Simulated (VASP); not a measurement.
Runs of VASP 6.6.1 on TiP. The structure is that of space group F-43m (No. 216), or close to it. The cells are those of the table. 

```csv
cell,gap on the mesh (eV),pressure (GPa)
"a = 4.002 Å, angles 60.0°, 2 atoms",none,-4.5
"a = 3.872 Å, angles 60.0°, 2 atoms",none,3.9
"a = 3.925 Å, angles 60.0°, 2 atoms",none,(a)
"a = 3.899 Å, angles 60.0°, 2 atoms",none,1.9
```

Alike in all rows: task single point; level PBE; potentials or basis VASP PAW PBE potentials, release 64 (Ti_sv, P); no spin polarisation; k mesh 8 × 8 × 8; cutoff (eV) 500; smearing fermi-dirac 0.05 eV.

Task: Estimate the missing entries.

Result: (a) 0.1.

Caveats: an odd number of electrons without spin polarisation forces a metal; a magnetic or distorted state may lie lower; the cell stands under tension (at least some runs); the cell stands under pressure (at least some runs).

A gap of «none» marks levels without a gap at the run's occupations.

Cost: 4 timed runs behind this (PBE single point; inputs of 2 atoms) needed 18 to 53 s of wall time each, on one MPI rank of Intel Xeon (Emerald Rapids) or Intel Xeon 8481C. Launch command: `mpirun -np 1 vasp_std > vasp.out`. The hosts were shared with other jobs, which can slow a run.
